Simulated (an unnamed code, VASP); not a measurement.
One calculation of GaN, two programs

```
Ga N
1.0
     3.15030    0.00000    0.00000
     0.00000    4.45520    0.00000
     0.00000    0.00000    3.15030
Ga N
2 2
Direct
  0.00000 0.00000 0.00000
  0.50000 0.50000 0.50000
  0.50000 0.25000 0.00000
  0.00000 0.75000 0.50000
```

Alike in both runs: task single point; functional LDA; k mesh 6 × 4 × 6; occupations gaussian, width 0.1 eV; no spin polarisation.

|  | VASP | unnamed code |
| --- | --- | --- |
| version | VASP 6.6.1 | unnamed code |
| potentials or method | VASP PAW LDA potentials, release 64 (Ga_d, N_h) | scalar-relativistic, plane waves, PAW |
| plane-wave cutoff (eV) | 1330 | 420 |
| valence electrons in the cell | 36 | 36 |

VASP gave:

```
gap on the k mesh at the Fermi level (eV) : 1.97
least direct gap on the mesh (eV)         : 1.97
pressure (GPa)                            : 1.1
```

**Question.** Estimate the unnamed code's values.

**Answer.** gap on the k mesh at the Fermi level (eV): 1.96; least direct gap on the mesh (eV): 1.96; pressure (GPa): 0.0.

The unnamed code warns that its potentials were made for another functional, while VASP's fit it. LDA's correlation is that of Perdew and Zunger in VASP and of Perdew and Wang (1992) in the unnamed code. The unnamed code's warnings: structure snapped to symmetry.

Time and hardware:

- unnamed code: 0.39 s of wall time on 4 threads of an AMD EPYC 9R45 (Zen 5), started by `dft run input.yaml --threads 4 --pin off --max-ram 10240MiB --backend cpu --events-out ev --progress --plain --runs-dir out`.

Each time is that of a single run on a host shared with other jobs, which can slow it. A time includes anything else that the run computed. The unnamed code was a development build. These times show the scale of the cost.
